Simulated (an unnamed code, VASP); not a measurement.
# Two plane-wave programs on Ni

INCAR

```
PREC     = Accurate       # precision mode
ENCUT    = 600            # plane-wave cutoff, eV
EDIFF    = 1E-7           # SCF threshold, eV
ISMEAR   = -1             # smearing method
SIGMA    = 0.1            # smearing width, eV
LREAL    = F              # projectors in reciprocal space
LASPH    = T              # aspherical terms in the spheres
NELM     = 150            # most SCF steps
ALGO     = Normal         # electronic algorithm
ISIF     = 3              # what is computed and relaxed
LWAVE    = F              # write WAVECAR
LCHARG   = F              # write CHGCAR
ISPIN    = 2              # spin polarisation
MAGMOM   = 1 1            # initial moments
LORBIT   = 11             # projections on sites
LMAXMIX  = 4              # l up to which the mixer works
GGA      = PE             # functional
IBRION   = 2              # ionic algorithm
NSW      = 60             # ionic steps
EDIFFG   = -0.005         # ionic threshold
```

Contents of KPOINTS:

```
Automatic mesh
0
Gamma
  14 14 14
```

POSCAR

```
Ni
1.0
    0.0000000000      2.3882820004      2.3882820004
    2.3882820004      0.0000000000      2.3882820004
    2.3882820004      2.3882820004      0.0000000000
Ni
2
Direct
   -0.1250000000     -0.1250000000     -0.1250000000
    0.1250000000      0.1250000000      0.1250000000
```

Input for the unnamed code:

```yaml
crystal:
  lattice:
    - [0.0, 2.3882820004, 2.3882820004]
    - [2.3882820004, 0.0, 2.3882820004]
    - [2.3882820004, 2.3882820004, 0.0]
  atoms:
    - { symbol: Ni, position: [-0.125, -0.125, -0.125], spin: 1.0 }
    - { symbol: Ni, position: [0.125, 0.125, 0.125], spin: 1.0 }
magnetization:
  spin_polarized: true
kpoints:
  mp_grid: { grid: [14, 14, 14] }
scf:
  occupations: { method: fermi_dirac, width: 0.1 }
hamiltonian:
  xc: pbe
  pseudopotentials: { kind: paw }
output:
  forces: true
  stress: true
relax:
  f_tol: 0.005
  max_steps: 40
  cell: {}
```

Alike in both runs: task relaxation of cell and atoms; functional PBE; k mesh 14 × 14 × 14; occupations fermi-dirac, width 0.1 eV; collinear spin.

```csv
,VASP,unnamed code
version,VASP 6.6.1,unnamed code
potentials or method,"VASP PAW PBE potentials, release 64 (Ni)","PAW with the unnamed code's default frozen-core files, scalar-relativistic"
plane-wave cutoff (eV),600,420
valence electrons in the cell,20,36
```

VASP gave:

| Item | Value |
| --- | --- |
| net moment per atom (μB) | 0.78 |
| size of the moment on the site where the two differ most (μB) | 0.79 |
| relaxed volume (Å³/atom) | 16.62 |
| relaxed length of the cell vector where the two differ most in proportion (Å) | 3.609 |

**Question.** Estimate the unnamed code's values.

**Answer.** net moment per atom (μB): 0.79; size of the moment on the site where the two differ most (μB): 0.83; relaxed volume (Å³/atom): 16.63; relaxed length of the cell vector where the two differ most in proportion (Å): 3.610.

Site moments also hang on the region over which each program counts them. VASP's potentials hold 20 valence electrons a cell and the unnamed code's 36, so a difference there can come from the potentials and not from the codes.

Noted on VASP's run: the volume moved by over 15 %.

How long it took:

- unnamed code: 41 s of wall time on 1 thread of an Intel Xeon 6975P-C (Granite Rapids), started by `dft run input.yaml --threads 1 --pin off --max-ram 3072MiB --backend cpu --events-out ev --progress --plain --runs-dir out`.

Each time is that of a single run on a host shared with other jobs, which can slow it. The unnamed code's time covers its whole relaxation, of 9 steps. The unnamed code was a development build.
